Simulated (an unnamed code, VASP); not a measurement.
In2O3 in VASP and in the unnamed code

```
In O
1.0
    -5.05850    5.05850    5.05850
     5.05850   -5.05850    5.05850
     5.05850    5.05850   -5.05850
In O
16 24
Direct
  0.50000 0.50000 0.50000
  0.50000 0.00000 0.00000
  0.00000 0.50000 0.00000
  0.00000 0.00000 0.50000
  0.25000 0.71630 0.46630
  0.75000 0.78370 0.03370
  0.46630 0.25000 0.71630
  0.03370 0.75000 0.78370
  0.71630 0.46630 0.25000
  0.78370 0.03370 0.75000
  0.75000 0.28370 0.53370
  0.25000 0.21630 0.96630
  0.53370 0.75000 0.28370
  0.96630 0.25000 0.21630
  0.28370 0.53370 0.75000
  0.21630 0.96630 0.25000
  0.53540 0.77080 0.54700
  0.72380 0.98840 0.95300
  0.96460 0.51160 0.23540
  0.77620 0.72920 0.26460
  0.54700 0.53540 0.77080
  0.95300 0.72380 0.98840
  0.23540 0.96460 0.51160
  0.26460 0.77620 0.72920
  0.77080 0.54700 0.53540
  0.98840 0.95300 0.72380
  0.51160 0.23540 0.96460
  0.72920 0.26460 0.77620
  0.46460 0.22920 0.45300
  0.27620 0.01160 0.04700
  0.03540 0.48840 0.76460
  0.22380 0.27080 0.73540
  0.45300 0.46460 0.22920
  0.04700 0.27620 0.01160
  0.76460 0.03540 0.48840
  0.73540 0.22380 0.27080
  0.22920 0.45300 0.46460
  0.01160 0.04700 0.27620
  0.48840 0.76460 0.03540
  0.27080 0.73540 0.22380
```

Alike in both runs: task single point; functional LDA; k mesh 4 × 4 × 4; occupations gaussian, width 0.03 eV; no spin polarisation.

```csv
,VASP,unnamed code
version,VASP 6.6.1,unnamed code
potentials or method,"VASP PAW LDA potentials, release 64 (In_d, O)","scalar-relativistic, plane waves, PAW"
plane-wave cutoff (eV),520,420
valence electrons in the cell,352,352
```

```csv
,VASP,unnamed code,unnamed code less VASP
gap on the k mesh at the Fermi level (eV),1.09,1.07,-0.018
least direct gap on the mesh (eV),1.09,1.07,-0.018
```

LDA's correlation is that of Perdew and Zunger in VASP and of Perdew and Wang (1992) in the unnamed code.

Run times:

- unnamed code: 9.1 s of wall time on 8 threads of an Intel Xeon Platinum 8259CL (Skylake/Cascade Lake), started by `dft run input.yaml --threads 8 --pin off --max-ram 34816MiB --backend cpu --events-out ev --progress --plain --runs-dir out`.

Each time is that of a single run on a host shared with other jobs, which can slow it. A run may also have computed things that aren't shown. The unnamed code was a development build. These times show the scale of the cost.
